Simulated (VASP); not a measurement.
Crystal: CuCl.

```
CELL_PARAMETERS angstrom
0.00000 2.64484 2.64484
2.64484 0.00000 2.64484
2.64484 2.64484 0.00000
ATOMIC_POSITIONS crystal
Cu 0.00000 0.00000 0.00000
Cl 0.25000 0.25000 0.25000
```

Base run:

- Program: VASP 6.6.1
- Functional: PBEsol
- Potentials or basis: VASP PAW PBE potentials, release 64 (Cu, Cl)
- Cutoff: 600 eV
- k mesh: 8 × 8 × 8
- Occupations: fermi-dirac, width 0.05 eV
- Spin: no spin polarisation

Its results: band gap on the k mesh 0.56 eV; pressure 0.3 GPa.

Problem. The run is repeated on the same cell with these changes: functional from PBEsol to r2SCAN; cutoff from 600 eV to 660 eV. What comes out?

Solution. Band gap on the k mesh 1.04 eV; pressure 2.4 GPa.

Caveats: the PAW data sets were made with another functional, which shifts forces and pressure a little; semilocal functionals underestimate gaps, and a narrow one can read as zero (at least some runs).

Wall times with 2 atoms in the input: PBEsol single point, 20 s; r2SCAN single point, 64 s. They ran on one MPI rank of Intel Xeon Platinum 8375C (Ice Lake). Each time covers all that its run computed. The hosts were shared with other jobs, which can slow a run.
